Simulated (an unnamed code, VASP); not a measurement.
One calculation of BiP2, two programs

```
Bi P
1.0
     0.00000    3.17234    3.17234
     3.17234    0.00000    3.17234
     3.17234    3.17234    0.00000
Bi P
1 2
Direct
  0.00000 0.00000 0.00000
  0.25000 0.25000 0.25000
  0.75000 0.75000 0.75000
```

Alike in both runs: task single point; functional PBE; k mesh 6 × 6 × 6; occupations gaussian, width 0.1 eV; no spin polarisation.

|  | VASP | unnamed code |
| --- | --- | --- |
| version | VASP 6.6.1 | unnamed code |
| potentials or method | VASP PAW PBE potentials, release 64 (Bi_d, P) | scalar-relativistic, plane waves, PAW |
| plane-wave cutoff (eV) | 520 | 420 |
| valence electrons in the cell | 25 | 25 |

|  | VASP | unnamed code | unnamed code less VASP |
| --- | --- | --- | --- |
| gap on the k mesh at the Fermi level (eV) | none | none | - |
| pressure (GPa) | 14.8 | 14.8 | +0.07 |

A gap of «none» marks a metal or a gap that the smearing closes. The functional is the same, so the differences come from potentials, cutoffs and numerics.

Spin-orbit coupling is off throughout.

Cost of the runs:

- unnamed code: 1.9 s of wall time on 1 thread of an Arm Neoverse V1, started by `dft run input.yaml --threads 1 --pin off --max-ram 2560MiB --backend cpu --events-out ev --progress --plain --runs-dir out`.

Each run was timed once on a host shared with other jobs, which can slow it. A run may also have computed things that aren't shown. The unnamed code was a development build. These times show the scale of the cost.
